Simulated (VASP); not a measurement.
A run of VASP 6.6.1:

File INCAR:

```
SYSTEM = CdTe
  PREC = Accurate
  ENCUT = 500
  EDIFF = 1E-6
  ISMEAR = 0
  SIGMA = 0.02
  LREAL = .FALSE.
  LASPH = .TRUE.
  NELM = 120
  ALGO = Normal
  ISIF = 2
  LWAVE = .FALSE.
  LCHARG = .FALSE.
  GGA = CA
  NBANDS = 16
  GGA_COMPAT = .FALSE.
```

The input KPOINTS:

```
regular mesh
0
G
  10 10 10
  0 0 0
```

Contents of POSCAR:

```
CdTe
1.0
    0.0000000000      3.2982839845      3.2982839845
    3.2982839845      0.0000000000      3.2982839845
    3.2982839845      3.2982839845      0.0000000000
Cd Te
1 1
Direct
    0.0000000000      0.0000000000      0.0000000000
    0.7500000000      0.7500000000      0.7500000000
```

Potentials or basis: VASP PAW LDA potentials, release 64 (Cd, Te).

The run is started by

```bash
$ cat potpaw_LDA.64/Cd/POTCAR potpaw_LDA.64/Te/POTCAR > POTCAR
$ mpirun -np 1 vasp_std > vasp.out
```

Hardware: 1 thread of Intel Xeon 8481C, with other jobs on the host.

Problem. Estimate the wall time of this run.

Solution. Wall time 67 s on 1 thread of Intel Xeon 8481C, on a shared host, peak memory 0.2 GiB. Counts: scf iterations 12, k points 47.
